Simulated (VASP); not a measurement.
Write the native input for VASP 6.6.1 that does the following.

```
Task                   : single point
Functional             : PBE
Potentials or basis    : VASP PAW PBE potentials, release 64 (Pa, F)
Cutoff                 : 520 eV
k mesh                 : 6 × 6 × 6
Occupations            : gaussian, width 0.05 eV
Spin                   : collinear spin
Starting moments       : [1.92, 0.0, 0.0] μB
Hubbard terms          : Pa f U = 3.0 eV
Dipole correction      : no
Further INCAR settings : ALGO = Normal; EDIFF = 1e-06; NBANDS = 24
```

The structure of PaF2 lies in POSCAR:

```
PaF2
1.0
    1.7499270502      1.0316130971      6.4689210996
   -1.7591714869      1.0156581315      6.4750255460
   -0.0184396238     -2.0312878288      6.4689210996
Pa F
1 2
Direct
    0.0000000000      0.0000000000      0.0000000000
    0.2700133704      0.2269001970      0.2700133704
    0.7299866296      0.7730998030      0.7299866296
```

These files were run (other wordings do the same):

INCAR

```
SYSTEM = PaF2
PREC = Accurate ; ENCUT = 520
EDIFF = 1E-6 ; ISMEAR = 0
SIGMA = 0.05 ; LREAL = .FALSE.
LASPH = .TRUE. ; NELM = 150
ALGO = Normal ; ISIF = 2
LWAVE = .FALSE. ; LCHARG = .FALSE.
ISPIN = 2 ; MAGMOM = 1.92 0 0
LORBIT = 11 ; LMAXMIX = 6
LDAU = .TRUE. ; LDAUTYPE = 2
LDAUL = 3 -1 ; LDAUU = 3 0
LDAUJ = 0 0 ; LDAUPRINT = 1
GGA = PE ; NBANDS = 24
```

KPOINTS

```
Automatic mesh
0
G
  6 6 6
  0 0 0
```

Potentials or basis: VASP PAW PBE potentials, release 64 (Pa, F).

The run is started by

```console
$ cat potpaw_PBE.64/Pa/POTCAR potpaw_PBE.64/F/POTCAR > POTCAR
$ mpirun -np 1 vasp_std > vasp.out
```

It gave:

```json
{
 "Pressure": "-4.7 GPa",
 "Largest force": "0.218 eV/Å",
 "Net moment": "1.33 μB per cell",
 "Site moments": "Pa +1.20; F +0.00 μB",
 "Valence electrons inside the program's atomic spheres": "Pa 10.45; F 6.07"
}
```

Caveat: the stress differs along the axes, from -8 to 1 GPa.

It took 23 min on 1 thread of Intel(R) Xeon(R) 6975P-C (Granite Rapids), on a shared host, peak memory 0.59 GiB.
